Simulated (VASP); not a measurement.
# TiN (Fm-3m) in VASP: notebook

TiN is run at these levels: LDA; tasks: single point.

Everything below comes from runs of VASP 6.6.1. Logs are shortened: lines on timing, memory, paths and dates and some standing lists are left out, and cuts for length are marked.

### 1 The cell of the first run

The structure is cubic, space group Fm-3m (No. 225). Conventional cell: a = 4.095 Å, b = 4.095 Å, c = 4.095 Å, α = 90.00°, β = 90.00°, γ = 90.00°. Ti (site symmetry m-3m) has 6 N at 2.05 Å within 2.7 Å. Within 2.7 Å of N (site symmetry m-3m) lie 6 Ti at 2.05 Å.

### 2 Single point, LDA

File INCAR:

```
SYSTEM = TiN
ALGO = Normal
EDIFF = 1E-6
ENCUT = 600
GGA = CA
GGA_COMPAT = .FALSE.
ISIF = 2
ISMEAR = 0
LASPH = .TRUE.
LCHARG = .FALSE.
LREAL = .FALSE.
LWAVE = .FALSE.
NBANDS = 16
NELM = 120
PREC = Accurate
SIGMA = 0.1
```

File KPOINTS:

```
k-points
0
G
  20 20 20
  0 0 0
```

File POSCAR:

```
TiN
1.0
    0.0000000000      2.0473541152      2.0473541152
    2.0473541152      0.0000000000      2.0473541152
    2.0473541152      2.0473541152      0.0000000000
Ti N
1 1
Direct
    0.0000000000      0.0000000000      0.0000000000
    0.5000000000      0.5000000000      0.5000000000
```

Potentials or basis: VASP PAW LDA potentials, release 64 (Ti_sv, N).

Command:

```
$ cat potpaw_LDA.64/Ti_sv/POTCAR potpaw_LDA.64/N/POTCAR > POTCAR
$ mpirun -np 1 vasp_std > vasp.out
```

OUTCAR:

```text
SYSTEM = TiN
   EDIFF = 1E-6
   ENCUT = 600
   GGA = CA
   ISIF = 2
   ISMEAR = 0
   LASPH = .TRUE.
   LREAL = .FALSE.
   NELM = 120
   PREC = Accurate

 ion  position               nearest neighbor table
   1  0.000  0.000  0.000-   2 2.05   2 2.05   2 2.05   2 2.05   2 2.05   2 2.05
   2  0.500  0.500  0.500-   1 2.05   1 2.05   1 2.05   1 2.05   1 2.05   1 2.05

  LATTYP: Found a face centered cubic cell.
 ALAT       =     4.0947082304

  Lattice vectors:

 A1 = (   0.0000000000,   2.0473541152,   2.0473541152)
 A2 = (   2.0473541152,   0.0000000000,   2.0473541152)
 A3 = (   2.0473541152,   2.0473541152,   0.0000000000)

Analysis of symmetry for initial positions (statically):
=====================================================================
 Subroutine PRICEL returns:
 Original cell was already a primitive cell.

 Routine SETGRP: Setting up the symmetry group for a
 face centered cubic supercell.

 Subroutine GETGRP returns: Found 48 space group operations
 (whereof 48 operations were pure point group operations)
 out of a pool of 48 trial point group operations.

The static configuration has the point symmetry O_h .

Analysis of symmetry for dynamics (positions and initial velocities):
=====================================================================
 Subroutine PRICEL returns:
 Original cell was already a primitive cell.

 Routine SETGRP: Setting up the symmetry group for a
 face centered cubic supercell.

 Subroutine GETGRP returns: Found 48 space group operations
 (whereof 48 operations were pure point group operations)
 out of a pool of 48 trial point group operations.

The dynamic configuration has the point symmetry O_h .

 Subroutine INISYM returns: Found 48 space group operations
 (whereof 48 operations are pure point group operations),
 and found     1 'primitive' translations

----------------------------------------------------------------------------------------

                                     Primitive cell

  volume of cell :      17.1636

  direct lattice vectors                    reciprocal lattice vectors
     0.000000000  2.047354115  2.047354115    -0.244217645  0.244217645  0.244217645
     2.047354115  0.000000000  2.047354115     0.244217645 -0.244217645  0.244217645
     2.047354115  2.047354115  0.000000000     0.244217645  0.244217645 -0.244217645

  length of vectors
     2.895395957  2.895395957  2.895395957     0.422997369  0.422997369  0.422997369

  position of ions in fractional coordinates (direct lattice)
     0.000000000  0.000000000  0.000000000
     0.500000000  0.500000000  0.500000000

  ion indices of the primitive-cell ions
   primitive index   ion index
                 1           1
                 2           2

----------------------------------------------------------------------------------------

 KPOINTS: k-points

Automatic generation of k-mesh.
 Grid dimensions read from file:
 generate k-points for:   20   20   20

 Generating k-lattice:

  Cartesian coordinates                     Fractional coordinates (reciprocal lattice)
    -0.012210882  0.012210882  0.012210882     0.050000000  0.000000000  0.000000000
     0.012210882 -0.012210882  0.012210882     0.000000000  0.050000000  0.000000000
     0.012210882  0.012210882 -0.012210882     0.000000000  0.000000000  0.050000000

  Length of vectors
     0.021149868  0.021149868  0.021149868

  Shift w.r.t. Gamma in fractional coordinates (k-lattice)
     0.000000000  0.000000000  0.000000000

 Subroutine IBZKPT returns following result:
 ===========================================

 Found    256 irreducible k-points:

 Following reciprocal coordinates:
            Coordinates               Weight
  0.000000  0.000000  0.000000      1.000000
  0.050000  0.000000  0.000000      8.000000
  0.100000  0.000000  0.000000      8.000000
  0.150000  0.000000  0.000000      8.000000
  0.200000  0.000000  0.000000      8.000000
  0.250000  0.000000  0.000000      8.000000
[... 16 lines left out ...]
 -0.400000  0.050000  0.000000     24.000000
 -0.350000  0.050000  0.000000     24.000000
 [... further k-points ...]
   k-points           NKPTS =    256   k-points in BZ     NKDIM =    256   number of bands    NBANDS=     16
   number of dos      NEDOS =    301   number of ions     NIONS =      2
   total plane-waves  NPLWV =  13824
   dimension x,y,z NGX =    24 NGY =   24 NGZ =   24
   dimension x,y,z NGXF=    48 NGYF=   48 NGZF=   48
   ions per type =               1   1
   NGX,Y,Z   is equivalent  to a cutoff of  13.78, 13.78, 13.78 a.u.
   NGXF,Y,Z  is equivalent  to a cutoff of  27.56, 27.56, 27.56 a.u.
 SYSTEM =  TiN
   PREC   = accura    normal or accurate (medium, high low for compatibility)
   ISTART =      0    job   : 0-new  1-cont  2-samecut
   ICHARG =      2    charge: 1-file 2-atom 10-const
   ISPIN  =      1    spin polarized calculation?
   LNONCOLLINEAR =      F non collinear calculations
   LSORBIT =      F    spin-orbit coupling
   LASPH  =      T    aspherical Exc in radial PAW
   ENCUT  =  600.0 eV  44.10 Ry    6.64 a.u.   5.78  5.78  5.78*2*pi/ulx,y,z
   NELM   =    120;   NELMIN=  2; NELMDL= -5     # of ELM steps
   EDIFF  = 0.1E-05   stopping-criterion for ELM
   LREAL  =      F    real-space projection
   EDIFFG = 0.1E-04   stopping-criterion for IOM
   NSW    =      0    number of steps for IOM
   IBRION =     -1    ionic relax: 0-MD 1-quasi-New 2-CG
   NFREE  =      0    steps in history (QN), initial steepest desc. (CG)
   ISIF   =      2    stress and relaxation
   ISYM   =      2    0-nonsym 1-usesym 2-fastsym
   POTIM  = 0.5000    time-step for ionic-motion
   TEBEG  =    0.0;   TEEND  =   0.0 temperature during run
   PSTRESS=    0.0 pullay stress
   NELECT =      17.0000    total number of electrons
   NUPDOWN=      -1.0000    fix difference up-down
   EMIN   =  10.00;   EMAX   =-10.00  energy-range for DOS
   EFERMI =   0.00;   METHOD = LEGACY
   ISMEAR =     0;   SIGMA  =   0.10  broadening in eV -4-tet -1-fermi 0-gaus
   EFERMI_NEDOS =   21; number of points for ismear=-14 and -15
   IALGO  =     38    algorithm
   IMIX   =      4    mixing-type and parameters
     AMIX     =   0.40;   BMIX     =  1.00
     AMIX_MAG =   1.60;   BMIX_MAG =  1.00
  volume/ion in A,a.u.               =       8.58        57.91
  Fermi-wavevector in a.u.,A,eV,Ry     =   1.631880  3.083806 36.232747  2.663032
  Thomas-Fermi vector in A             =   2.723943
   LORBIT       =      0    0 simple, 1 ext, 2 COOP (PROOUT), +10 PAW based schemes
   GGA     = CA    functional components
   LHFCALC =     F    Hartree Fock is set to
   AEXX    =    0.0000 exact exchange contribution
   IVDW    =     0    specifies the selected vdW correction
   LEPSILON=     F    determine dielectric tensor
   LRPA    =     F    only Hartree local field effects (RPA)
 non-spin polarized calculation
 Gauss-broadening in eV      SIGMA  =   0.10
  energy-cutoff  :      600.00
  volume of cell :       17.16
 maximum number of plane-waves:       589
   NGX = 11   NGY = 11   NGZ = 11

 number of electron      17.0000004 magnetization

 Free energy of the ion-electron system (eV)
  ---------------------------------------------------
  ext. energy  EPLUGINS =         0.00000000
  ---------------------------------------------------
  free energy    TOTEN  =       -21.60834020 eV

  energy without entropy =      -21.60548221  energy(sigma->0) =      -21.60691121

 E-fermi :  12.6634     XC(G=0): -13.9598

 val. band max:       12.6570271056   @ k =   0.2500   0.0500   0.0000
 cond. band min:      12.6637539704   @ k =  -0.1500   0.1500   0.0000
 fundamental gap:      0.0067268647
 Fermi energy:        12.6633824825

 k-point     1 :       0.0000    0.0000    0.0000
  band No.  band energies     occupation
      1     -44.3354      2.00000
      2     -20.5920      2.00000
      3     -20.5920      2.00000
      4     -20.5920      2.00000
      5      -4.7925      2.00000
      6      10.5450      2.00000
[... 8 lines left out ...]
     15      26.1678      0.00000
     16      33.9730      0.00000

 k-point     2 :       0.0500    0.0000    0.0000
  band No.  band energies     occupation
      1     -44.3315      2.00000
      2     -20.6178      2.00000
      3     -20.5939      2.00000
      4     -20.5939      2.00000
      5      -4.7326      2.00000
      6      10.2021      2.00000
[... 8 lines left out ...]
     15      26.2435      0.00000
     16      33.8760      0.00000

 k-point     3 :       0.1000    0.0000    0.0000
  band No.  band energies     occupation
      1     -44.3200      2.00000
      2     -20.6921      2.00000
      3     -20.5996      2.00000
      4     -20.5996      2.00000
      5      -4.5566      2.00000
      6       9.4694      2.00000
[... 8 lines left out ...]
     15      26.4199      0.00000
     16      33.6437      0.00000

 k-point     4 :       0.1500    0.0000    0.0000
  band No.  band energies     occupation
      1     -44.3021      2.00000
      2     -20.8061      2.00000
      3     -20.6084      2.00000
      4     -20.6084      2.00000
      5      -4.2763      2.00000
      6       8.5943      2.00000
[... 8 lines left out ...]
     15      26.5670      0.00000
     16      33.1595      0.00000

 k-point     5 :       0.2000    0.0000    0.0000
  band No.  band energies     occupation
      1     -44.2793      2.00000
      2     -20.9470      2.00000
      3     -20.6194      2.00000
      4     -20.6194      2.00000
      5      -3.9100      2.00000
      6       7.6722      2.00000
[... 8 lines left out ...]
     15      26.5803      0.00000
     16      32.4237      0.00000

 k-point     6 :       0.2500    0.0000    0.0000
  band No.  band energies     occupation
      1     -44.2540      2.00000
      2     -21.0997      2.00000
      3     -20.6315      2.00000
      4     -20.6315      2.00000
      5      -3.4815      2.00000
      6       6.7593      2.00000
[... 8 lines left out ...]
     15      26.5340      0.00000
     16      31.5036      0.00000

 k-point     7 :       0.3000    0.0000    0.0000
  band No.  band energies     occupation
      1     -44.2286      2.00000
      2     -21.2492      2.00000
      3     -20.6436      2.00000
      4     -20.6436      2.00000
      5      -3.0199      2.00000
      6       5.8993      2.00000
[... 8 lines left out ...]
     15      26.6356      0.00000
     16      30.5209      0.00000

 k-point     8 :       0.3500    0.0000    0.0000
  band No.  band energies     occupation
      1     -44.2055      2.00000
      2     -21.3813      2.00000
      3     -20.6544      2.00000
      4     -20.6544      2.00000
      5      -2.5622      2.00000
      6       5.1336      2.00000
[... 8 lines left out ...]
     15      26.9650      0.00000
     16      29.5958      0.00000

 k-point     9 :       0.4000    0.0000    0.0000
  band No.  band energies     occupation
      1     -44.1871      2.00000
      2     -21.4845      2.00000
      3     -20.6630      2.00000
      4     -20.6630      2.00000
      5      -2.1575      2.00000
      6       4.5108      2.00000
[... 8 lines left out ...]
     15      27.3981      0.00000
     16      28.8334      0.00000
[... 172 lines left out ...]
 k-point    19 :       0.4000    0.0500    0.0000
  band No.  band energies     occupation
      1     -44.1906      2.00000
      2     -21.4471      2.00000
      3     -20.6751      2.00000
      4     -20.6655      2.00000
      5      -2.2966      2.00000
      6       4.7286      2.00000
[... 8 lines left out ...]
     15      27.2063      0.00000
     16      29.0232      0.00000

 k-point    20 :       0.4500    0.0500    0.0000
  band No.  band energies     occupation
      1     -44.1766      2.00000
      2     -21.5243      2.00000
      3     -20.6777      2.00000
      4     -20.6766      2.00000
      5      -1.9746      2.00000
      6       4.2590      2.00000
[... 8 lines left out ...]
     15      27.5696      0.00000
     16      28.5063      0.00000

 k-point    21 :       0.5000    0.0500    0.0000
  band No.  band energies     occupation
      1     -44.1699      2.00000
      2     -21.5607      2.00000
      3     -20.6848      2.00000
      4     -20.6761      2.00000
      5      -1.8084      2.00000
      6       4.0254      2.00000
[... 8 lines left out ...]
     15      27.7276      0.00000
     16      28.2139      0.00000

 k-point    22 :      -0.4500    0.0500    0.0000
  band No.  band energies     occupation
      1     -44.1713      2.00000
      2     -21.5533      2.00000
      3     -20.6890      2.00000
      4     -20.6706      2.00000
      5      -1.8413      2.00000
      6       4.0711      2.00000
[... 8 lines left out ...]
     15      27.6723      0.00000
     16      28.2280      0.00000

 k-point    23 :      -0.4000    0.0500    0.0000
  band No.  band energies     occupation
      1     -44.1805      2.00000
      2     -21.5027      2.00000
      3     -20.6890      2.00000
      4     -20.6616      2.00000
      5      -2.0640      2.00000
      6       4.3877      2.00000
[... 8 lines left out ...]
     15      27.4299      0.00000
     16      28.5122      0.00000

 k-point    24 :      -0.3500    0.0500    0.0000
  band No.  band energies     occupation
      1     -44.1968      2.00000
      2     -21.4131      2.00000
      3     -20.6847      2.00000
      4     -20.6501      2.00000
      5      -2.4228      2.00000
      6       4.9224      2.00000
[... 8 lines left out ...]
     15      27.0431      0.00000
     16      29.0740      0.00000

 [... further k-points ...]
[... 5 lines left out ...]
  --------------------------------------------------------------------------------------
  -------------------------------------------------------------------------------------
  Total        2.2677983      2.2677983      2.2677983     -0.0000000     -0.0000000      0.0000000
  in kB      211.6928105    211.6928105    211.6928105     -0.0000000     -0.0000000      0.0000000
  external PRESSURE =     211.6928105 kB  Pullay stress =       0.0000000 kB

 VOLUME and BASIS-vectors are now :
 -----------------------------------------------------------------------------
  energy-cutoff  :      600.00
  volume of cell :       17.16
      direct lattice vectors                 reciprocal lattice vectors
     0.000000000  2.047354115  2.047354115    -0.244217645  0.244217645  0.244217645
     2.047354115  0.000000000  2.047354115     0.244217645 -0.244217645  0.244217645
     2.047354115  2.047354115  0.000000000     0.244217645  0.244217645 -0.244217645

 POSITION                                       TOTAL-FORCE (eV/Angst)
 -----------------------------------------------------------------------------------
      0.00000      0.00000      0.00000         0.000000      0.000000     -0.000000
      2.04735      2.04735      2.04735        -0.000000     -0.000000      0.000000
 -----------------------------------------------------------------------------------
    total drift:                                0.000000     -0.000000     -0.000000

  FREE ENERGIE OF THE ION-ELECTRON SYSTEM (eV)
  ---------------------------------------------------
  free  energy   TOTEN  =       -21.6083402039 eV

  energy  without entropy=      -21.6054822141  energy(sigma->0) =      -21.60691121
```

Wall time 56 s (1 thread of Intel Xeon 8481C, shared host); peak memory 0.2 GiB.

Results:

```yaml
Free_energy: -21.6083 eV
Pressure: 21.2 GPa
Band_gap_on_the_k_mesh: zero (an odd number of electrons rules out a gap without spin polarisation)
```

Caveat: the cell stands under pressure; an odd number of electrons without spin polarisation forces a metal; a magnetic or distorted state may lie lower.

### 3 Single point, LDA

This run uses another cell than the first one, of 8.91 Å³/atom.

File INCAR:

```
SYSTEM = TiN
  PREC = Accurate
  ENCUT = 600
  EDIFF = 1E-6
  ISMEAR = 0
  SIGMA = 0.1
  LREAL = .False.
  LASPH = .True.
  NELM = 120
  ALGO = Normal
  ISIF = 2
  LWAVE = .False.
  LCHARG = .True.
  LELF = .True.
  LVHAR = .True.
  NBANDS = 16
  GGA_COMPAT = .False.
```

File KPOINTS:

```
regular mesh
0
Gamma
  20 20 20
  0 0 0
```

File POSCAR:

```
TiN
1.0
    0.0000000000      2.0731749249      2.0731749249
    2.0731749249      0.0000000000      2.0731749249
    2.0731749249      2.0731749249      0.0000000000
Ti N
1 1
Direct
    0.0000000000      0.0000000000      0.0000000000
    0.5000000000      0.5000000000      0.5000000000
```

Potentials or basis: VASP PAW LDA potentials, release 64 (Ti_sv, N).

Command:

```
$ cat potpaw_LDA.64/Ti_sv/POTCAR potpaw_LDA.64/N/POTCAR > POTCAR
$ mpirun -np 1 vasp_std > vasp.out
```

Wall time 51 s (1 thread of Intel Xeon (Emerald Rapids), shared host); peak memory 0.2 GiB.

The run converged. Its results:

* Free energy: -21.6664 eV
* Pressure: 7.1 GPa
* Band gap on the k mesh: zero (an odd number of electrons rules out a gap without spin polarisation)

Levels at points of the mesh, in eV from the Fermi level:
```
           k point  band 6  band 7  band 8  band 9  band 10  band 11  band 12  band 13
(0.00, 0.00, 0.00)   -2.07   -2.07   -2.07   -0.70    -0.70    -0.70     0.63     0.63
(0.50, 0.00, 0.00)   -8.48   -5.83   -5.83    1.88     1.88     2.64     6.32     6.32
(0.50, 0.50, 0.00)   -5.90   -3.40   -3.26   -3.26     1.82     2.67     2.67     4.21
```

Caveat: the cell stands under pressure; an odd number of electrons without spin polarisation forces a metal; a magnetic or distorted state may lie lower.

### 4 Single point, LDA

This run uses another cell than the first one, of 8.76 Å³/atom.

File INCAR:

```
SYSTEM = TiN
ALGO = Normal ; EDIFF = 1E-6
ENCUT = 600 ; GGA = CA
GGA_COMPAT = .FALSE. ; ISIF = 2
ISMEAR = 0 ; LASPH = .TRUE.
LCHARG = .FALSE. ; LREAL = .FALSE.
LWAVE = .FALSE. ; NBANDS = 16
NELM = 120 ; PREC = Accurate
SIGMA = 0.1
```

File KPOINTS:

```
k-points
0
G
  20 20 20
  0 0 0
```

File POSCAR:

```
TiN
1.0
    0.0000000000      2.0615907338      2.0615907338
    2.0615907338      0.0000000000      2.0615907338
    2.0615907338      2.0615907338      0.0000000000
Ti N
1 1
Direct
    0.0000000000      0.0000000000      0.0000000000
    0.5000000000      0.5000000000      0.5000000000
```

Command:

```
$ cat potpaw_LDA.64/Ti_sv/POTCAR potpaw_LDA.64/N/POTCAR > POTCAR
$ mpirun -np 1 vasp_std > vasp.out
```

Run time: 64 s. Hardware: 1 thread of Intel Xeon 8481C, shared host; peak memory 0.2 GiB.

Results (log left out):

```yaml
Free_energy: -21.6473 eV
Pressure: 13.1 GPa
Band_gap_on_the_k_mesh: zero (an odd number of electrons rules out a gap without spin polarisation)
```

Levels at points of the mesh, in eV from the Fermi level:
```tsv
k point	band 5	band 6	band 7	band 8	band 9	band 10	band 11	band 12	band 13	band 14
(0.00, 0.00, 0.00)	-17.33	-2.09	-2.09	-2.09	-0.72	-0.72	-0.72	0.64	0.64	6.59
(0.50, 0.00, 0.00)	-14.41	-8.59	-5.93	-5.93	1.93	1.93	2.72	6.46	6.46	6.55
(0.50, 0.50, 0.00)	-15.90	-5.93	-3.48	-3.28	-3.28	1.86	2.74	2.74	4.36	11.81
```

Caveat: the cell stands under pressure; an odd number of electrons without spin polarisation forces a metal; a magnetic or distorted state may lie lower.

### 5 Summary

```tsv
cell	gap on the mesh (eV)	pressure (GPa)
a = 2.895 Å, angles 60.0°, 2 atoms	none	21.2
a = 2.932 Å, angles 60.0°, 2 atoms	none	7.1
a = 2.916 Å, angles 60.0°, 2 atoms	none	13.1
```

Alike in all rows: task single point; level LDA; potentials or basis VASP PAW LDA potentials, release 64 (Ti_sv, N); no spin polarisation; k mesh 20 × 20 × 20; cutoff (eV) 600; smearing gaussian 0.1 eV.

Caveats: the cell stands under pressure; an odd number of electrons without spin polarisation forces a metal; a magnetic or distorted state may lie lower.

Absolute energies hang on the potentials; compare differences alone.
